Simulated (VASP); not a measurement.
Wanted: the native input for a VASP 6.6.1 run.

| Quantity | Value |
| --- | --- |
| Task | single point |
| Functional | PBE |
| Potentials or basis | VASP PAW PBE potentials, release 64 (Ta_pv, S) |
| Cutoff | 400 eV |
| k mesh | 11 × 11 × 1 |
| Occupations | fermi-dirac, width 0.02 eV |
| Spin | no spin polarisation |
| Dipole correction | no |
| Further INCAR settings | ALGO = Normal; EDIFF = 1e-06; NBANDS = 18; NELMDL = -8 |

The structure of TaS2 lies in POSCAR:

```
TaS2
1.0
    3.3376260316      0.0000000000      0.0000000000
   -1.6688130158      2.8904689317      0.0000000000
    0.0000000000      0.0000000000     18.1014127913
Ta S
1 2
Direct
    0.3333333300      0.6666666700      0.5000452900
    0.0000000000      0.0000000000      0.5851152569
    0.0000000000      0.0000000000      0.4143323000
```

One way to write it, as run:

INCAR

```
  ALGO = Normal
  EDIFF = 1E-6
  ENCUT = 400
  GGA = PE
  GGA_COMPAT = F
  ISIF = 2
  ISMEAR = -1
  LASPH = T
  LCHARG = F
  LREAL = F
  LWAVE = F
  NBANDS = 18
  NELM = 120
  NELMDL = -8
  PREC = Accurate
  SIGMA = 0.02
```

KPOINTS

```
k-points
0
Gamma
  11 11 1
```

Potentials or basis: VASP PAW PBE potentials, release 64 (Ta_pv, S).

The run is started by

```sh
$ cat potpaw_PBE.64/Ta_pv/POTCAR potpaw_PBE.64/S/POTCAR > POTCAR
$ mpirun -np 1 vasp_std > vasp.out
```

It gave:

| Item | Value |
| --- | --- |
| Largest force | 0.393 eV/Å |
| Band gap on the k mesh | zero (an odd number of electrons rules out a gap without spin polarisation) |

Caveat: there is no dipole correction, which matters where the two faces differ; spin-orbit coupling is left out, which moves the levels of the heavy elements; an odd number of electrons without spin polarisation forces a metal; a magnetic or distorted state may lie lower.

Run time: 86 s on 1 thread of Intel(R) Xeon(R) Processor (Emerald Rapids), on a shared host, peak memory 0.24 GiB.
